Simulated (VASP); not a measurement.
# TiPt3 (Pm-3m) in VASP: single point with r2SCAN

Aim: the single point of TiPt3 with r2SCAN.

Everything below comes from runs of VASP 6.6.1. Logs are shortened: lines on timing, memory, paths and dates and some standing lists are left out, and cuts for length are marked.

**1. The cell of the first run**

It takes space group Pm-3m (No. 221, cubic). Conventional cell: a = 3.897 Å, b = 3.897 Å, c = 3.897 Å, α = 90.00°, β = 90.00°, γ = 90.00°. Within 3.6 Å of Ti (site symmetry m-3m) lie 12 Pt at 2.76 Å. Within 3.6 Å of Pt (site symmetry 4/mmm) lie 4 Ti at 2.76 Å and 8 Pt at 2.76 Å.

**2. Single point, r2SCAN**

Input file POSCAR:

```
TiPt3
1.0
    3.8970000000      0.0000000000      0.0000000000
    0.0000000000      3.8970000000      0.0000000000
    0.0000000000      0.0000000000      3.8970000000
Ti Pt
1 3
Direct
    0.0000000000      0.0000000000      0.0000000000
    0.0000000000      0.5000000000      0.5000000000
    0.5000000000      0.0000000000      0.5000000000
    0.5000000000      0.5000000000      0.0000000000
```

Input file INCAR.step1:

```
SYSTEM = TiPt3
PREC = Accurate
ENCUT = 550
ISMEAR = -1
SIGMA = 0.1
LREAL = .False.
LASPH = .True.
NELM = 120
NBANDS = 29
GGA = PE
ALGO = Normal
EDIFF = 1E-5
LWAVE = .True.
LCHARG = .False.
GGA_COMPAT = .False.
```

Input file INCAR.step2:

```
SYSTEM = TiPt3
PREC = Accurate
ENCUT = 550
EDIFF = 1E-6
ISMEAR = -1
SIGMA = 0.1
LREAL = .False.
LASPH = .True.
NELM = 120
ALGO = Normal
ISIF = 2
LWAVE = .False.
LCHARG = .True.
METAGGA = R2SCAN
LMIXTAU = .True.
LELF = .True.
LVHAR = .True.
NBANDS = 29
ISTART = 1
GGA_COMPAT = .False.
```

Input file KPOINTS:

```
regular mesh
0
Gamma
  6 6 6
  0 0 0
```

Potentials or basis: VASP PAW PBE potentials, release 64 (Ti_sv, Pt).

On the command line:

```
$ cat potpaw_PBE.64/Ti_sv/POTCAR potpaw_PBE.64/Pt/POTCAR > POTCAR
$ cp INCAR.step1 INCAR
$ mpirun -np 1 vasp_std > vasp.out
$ cp INCAR.step2 INCAR
$ mpirun -np 1 vasp_std > vasp.out
```

OUTCAR:

```text
SYSTEM = TiPt3
   PREC = Accurate
   ENCUT = 550
   EDIFF = 1E-6
   ISMEAR = -1
   LREAL = .False.
   LASPH = .True.
   NELM = 120
   ISIF = 2
   METAGGA = R2SCAN
   ISTART = 1

 ion  position               nearest neighbor table
   1  0.000  0.000  0.000-   2 2.76   3 2.76   4 2.76   2 2.76   3 2.76   2 2.76   4 2.76   2 2.76
                             3 2.76   4 2.76   3 2.76   4 2.76
   2  0.000  0.500  0.500-   1 2.76   3 2.76   4 2.76   1 2.76   4 2.76   1 2.76   3 2.76   1 2.76
                             3 2.76   4 2.76   4 2.76   3 2.76
   3  0.500  0.000  0.500-   1 2.76   2 2.76   4 2.76   1 2.76   4 2.76   2 2.76   4 2.76   4 2.76
                             1 2.76   2 2.76   1 2.76   2 2.76
   4  0.500  0.500  0.000-   1 2.76   2 2.76   3 2.76   2 2.76   3 2.76   1 2.76   3 2.76   3 2.76
                             1 2.76   2 2.76   2 2.76   1 2.76

  LATTYP: Found a simple cubic cell.
 ALAT       =     3.8970000000

  Lattice vectors:

 A1 = (   3.8970000000,   0.0000000000,   0.0000000000)
 A2 = (   0.0000000000,   3.8970000000,   0.0000000000)
 A3 = (   0.0000000000,   0.0000000000,   3.8970000000)

Analysis of symmetry for initial positions (statically):
=====================================================================
 Subroutine PRICEL returns:
 Original cell was already a primitive cell.

 Routine SETGRP: Setting up the symmetry group for a
 simple cubic supercell.

 Subroutine GETGRP returns: Found 48 space group operations
 (whereof 48 operations were pure point group operations)
 out of a pool of 48 trial point group operations.

The static configuration has the point symmetry O_h .

Analysis of symmetry for dynamics (positions and initial velocities):
=====================================================================
 Subroutine PRICEL returns:
 Original cell was already a primitive cell.

 Routine SETGRP: Setting up the symmetry group for a
 simple cubic supercell.

 Subroutine GETGRP returns: Found 48 space group operations
 (whereof 48 operations were pure point group operations)
 out of a pool of 48 trial point group operations.

The dynamic configuration has the point symmetry O_h .

 Subroutine INISYM returns: Found 48 space group operations
 (whereof 48 operations are pure point group operations),
 and found     1 'primitive' translations

----------------------------------------------------------------------------------------

                                     Primitive cell

  volume of cell :      59.1822
[... 88 lines left out ...]
   EDIFF  = 0.1E-05   stopping-criterion for ELM
   LREAL  =      F    real-space projection
   EDIFFG = 0.1E-04   stopping-criterion for IOM
   NSW    =      0    number of steps for IOM
   IBRION =     -1    ionic relax: 0-MD 1-quasi-New 2-CG
   NFREE  =      0    steps in history (QN), initial steepest desc. (CG)
   ISIF   =      2    stress and relaxation
   ISYM   =      2    0-nonsym 1-usesym 2-fastsym
   POTIM  = 0.5000    time-step for ionic-motion
   TEBEG  =    0.0;   TEEND  =   0.0 temperature during run
   PSTRESS=    0.0 pullay stress
   NELECT =      42.0000    total number of electrons
   NUPDOWN=      -1.0000    fix difference up-down
   EMIN   =  10.00;   EMAX   =-10.00  energy-range for DOS
   EFERMI =   0.00;   METHOD = LEGACY
   ISMEAR =    -1;   SIGMA  =   0.10  broadening in eV -4-tet -1-fermi 0-gaus
   EFERMI_NEDOS =   21; number of points for ismear=-14 and -15
   IALGO  =     38    algorithm
   IMIX   =      4    mixing-type and parameters
     AMIX     =   0.40;   BMIX     =  1.00
     AMIX_MAG =   1.60;   BMIX_MAG =  1.00
  volume/ion in A,a.u.               =      14.80        99.85
  Fermi-wavevector in a.u.,A,eV,Ry     =   1.460251  2.759474 29.012153  2.132333
  Thomas-Fermi vector in A             =   2.576723
   LORBIT       =      0    0 simple, 1 ext, 2 COOP (PROOUT), +10 PAW based schemes
   METAGGA = R2SCAN    functional components
   LHFCALC =     F    Hartree Fock is set to
   AEXX    =    0.0000 exact exchange contribution
   IVDW    =     0    specifies the selected vdW correction
   LEPSILON=     F    determine dielectric tensor
   LRPA    =     F    only Hartree local field effects (RPA)
 non-spin polarized calculation
  energy-cutoff  :      550.00
  volume of cell :       59.18
 maximum number of plane-waves:      1755
 NGX is ok and might be reduce to    30

 number of electron      41.9999997 magnetization

 Free energy of the ion-electron system (eV)
  ---------------------------------------------------
  ext. energy  EPLUGINS =         0.00000000
  ---------------------------------------------------
  free energy    TOTEN  =      -171.13903336 eV

  energy without entropy =     -171.08453625  energy(sigma->0) =     -171.11178480

 E-fermi :  11.7306     XC(G=0): -14.4391

 val. band max:       11.6645690118   @ k =   0.1667   0.0000   0.0000
 cond. band min:      11.7801665099   @ k =   0.0000   0.0000   0.0000
 fundamental gap:      0.1155974981
 Fermi energy:        11.7306266329

 k-point     1 :       0.0000    0.0000    0.0000
  band No.  band energies     occupation
      1     -48.8980      2.00000
      2     -24.0730      2.00000
      3     -24.0730      2.00000
      4     -24.0730      2.00000
      5       1.1068      2.00000
      6       4.0239      2.00000
[... 629 lines left out ...]
     28      13.4340      0.00000
     29      17.6229      0.00000

------------------------ aborting loop because EDIFF is reached ----------------------------------------

  FORCE on cell =-STRESS in cart. coord.  units (eV):
  Direction    XX          YY          ZZ          XY          YZ          ZX
  --------------------------------------------------------------------------------------
  -------------------------------------------------------------------------------------
  Total        2.1123369      2.1123369      2.1123369     -0.0000000      0.0000000     -0.0000000
  in kB       57.1850570     57.1850570     57.1850570     -0.0000000      0.0000000     -0.0000000
  external PRESSURE =      57.1850570 kB  Pullay stress =       0.0000000 kB

 VOLUME and BASIS-vectors are now :
 -----------------------------------------------------------------------------
  energy-cutoff  :      550.00
  volume of cell :       59.18
      direct lattice vectors                 reciprocal lattice vectors
     3.897000000  0.000000000  0.000000000     0.256607647  0.000000000  0.000000000
     0.000000000  3.897000000  0.000000000     0.000000000  0.256607647  0.000000000
     0.000000000  0.000000000  3.897000000     0.000000000  0.000000000  0.256607647

 POSITION                                       TOTAL-FORCE (eV/Angst)
 -----------------------------------------------------------------------------------
      0.00000      0.00000      0.00000         0.000000      0.000000      0.000000
      0.00000      1.94850      1.94850         0.000000      0.000000      0.000000
      1.94850      0.00000      1.94850         0.000000      0.000000      0.000000
      1.94850      1.94850      0.00000         0.000000      0.000000      0.000000
 -----------------------------------------------------------------------------------
    total drift:                                0.000000      0.000000     -0.000000

  FREE ENERGIE OF THE ION-ELECTRON SYSTEM (eV)
  ---------------------------------------------------
  free  energy   TOTEN  =      -171.1390333580 eV

  energy  without entropy=     -171.0845362473  energy(sigma->0) =     -171.11178480
```

OUTCAR.step1:

```text
SYSTEM = TiPt3
   PREC = Accurate
   ENCUT = 550
   ISMEAR = -1
   LREAL = .False.
   LASPH = .True.
[... 865 lines left out ...]
      0.00000      1.94850      1.94850         0.000000      0.000000      0.000000
      1.94850      0.00000      1.94850         0.000000      0.000000      0.000000
      1.94850      1.94850      0.00000         0.000000      0.000000      0.000000
 -----------------------------------------------------------------------------------
    total drift:                                0.000000      0.000000     -0.000000

  FREE ENERGIE OF THE ION-ELECTRON SYSTEM (eV)
  ---------------------------------------------------
  free  energy   TOTEN  =       -29.5079950539 eV

  energy  without entropy=      -29.4458501579  energy(sigma->0) =      -29.47692261
```

OSZICAR.step1:

```text
N       E                     dE             d eps       ncg     rms          rms(c)
DAV:   1     0.390816470477E+03    0.39082E+03   -0.21653E+04  1160   0.165E+03
DAV:   2    -0.349413254373E+01   -0.39431E+03   -0.37396E+03  1215   0.418E+02
DAV:   3    -0.316054048457E+02   -0.28111E+02   -0.26869E+02  1423   0.105E+02
DAV:   4    -0.325379638370E+02   -0.93256E+00   -0.92776E+00  1495   0.178E+01
DAV:   5    -0.325630017104E+02   -0.25038E-01   -0.25034E-01  1423   0.269E+00    0.226E+01
DAV:   6    -0.309412211239E+02    0.16218E+01   -0.10837E+01  1279   0.283E+01    0.142E+01
DAV:   7    -0.304563300386E+02    0.48489E+00   -0.19061E+01  1500   0.286E+01    0.107E+01
DAV:   8    -0.296081917525E+02    0.84814E+00   -0.95886E-01  1268   0.949E+00    0.415E+00
DAV:   9    -0.295809826986E+02    0.27209E-01   -0.10776E+00  1642   0.603E+00    0.274E+00
DAV:  10    -0.295080708886E+02    0.72912E-01   -0.23900E-01  1352   0.368E+00    0.373E-01
DAV:  11    -0.295125381880E+02   -0.44673E-02   -0.75977E-03  1365   0.746E-01    0.665E-01
DAV:  12    -0.295079818651E+02    0.45563E-02   -0.12715E-02  1497   0.789E-01    0.333E-02
DAV:  13    -0.295079946004E+02   -0.12735E-04   -0.23688E-04  1281   0.103E-01    0.162E-02
DAV:  14    -0.295079950539E+02   -0.45346E-06   -0.24149E-05  1087   0.350E-02
   1 F= -.29507995E+02 E0= -.29476923E+02  d E =-.621449E-01
```

It took 6.3 min on 1 thread of Intel Xeon 8481C, shared host; peak memory 0.19 GiB.

Results:

```yaml
Free_energy: -171.1390 eV
Pressure: 5.7 GPa
Band_gap_on_the_k_mesh: zero (bands 21 and 22 overlap by 2.01 eV)
```

Levels at points of the mesh, in eV from the Fermi level:
| k point | band 19 | band 20 | band 21 | band 22 | band 23 | band 24 |
| --- | --- | --- | --- | --- | --- | --- |
| (0.00, 0.00, 0.00) | 0.05 | 0.05 | 1.53 | 1.53 | 1.64 | 1.64 |
| (0.50, 0.00, 0.00) | -2.77 | -1.49 | -0.17 | -0.17 | 0.05 | 0.63 |
| (0.50, 0.50, 0.00) | -2.46 | -2.44 | -2.35 | 0.27 | 0.27 | 0.53 |
| (0.50, 0.50, 0.50) | -0.73 | -0.73 | -0.48 | -0.48 | -0.48 | 1.27 |

Caveat: the cell stands under pressure; the PAW data sets were made with another functional, which shifts forces and pressure a little; spin-orbit coupling is left out, which moves the levels of the heavy elements.

The gap in the log of VASP goes by the Fermi energy; the results here count the filled bands.